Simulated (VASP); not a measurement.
Input of a VASP 6.6.1 run:

Contents of INCAR:

```
PREC = Accurate
ENCUT = 400
EDIFF = 1E-8
ISMEAR = -1
SIGMA = 0.05
LREAL = F
LASPH = T
NELM = 120
ALGO = Normal
ISIF = 2
LWAVE = F
LCHARG = F
GGA = CA
LEFG = T
NBANDS = 12
GGA_COMPAT = F
```

Contents of KPOINTS:

```
regular mesh
0
Gamma
  13 13 13
```

POSCAR

```
Tl
1.0
   -1.9215900000      1.9215900000      1.9410000000
    1.9215900000     -1.9215900000      1.9410000000
    1.9215900000      1.9215900000     -1.9410000000
Tl
1
Direct
    0.0000000000      0.0000000000      0.0000000000
```

Potentials or basis: VASP PAW LDA potentials, release 64 (Tl_d).

Launch:

```console
$ cat potpaw_LDA.64/Tl_d/POTCAR > POTCAR
$ mpirun -np 1 vasp_std > vasp.out
```

Problem. Estimate the band gap on the k mesh.

Solution. Zero (an odd number of electrons rules out a gap without spin polarisation).

Problem. Predict the pressure.

Solution. -1.9 GPa.

Stress tensor (GPa, compression positive):
```
-1.93  0.00  0.00
 0.00 -1.93  0.00
 0.00  0.00 -1.72
```

Caveat: the cell differs from its parent crystal (equal xx and yy strain of -1 %); without QUAD_EFG the Cq values of the log hold for a quadrupole moment of 1 mb, not for the nuclei; spin-orbit coupling is left out, which moves the levels of the heavy elements.

Run time: a run of the VASP calculation behind this took 22 s (wall time) on one MPI rank of Intel Xeon 8481C. The host was shared, so the time is rough.
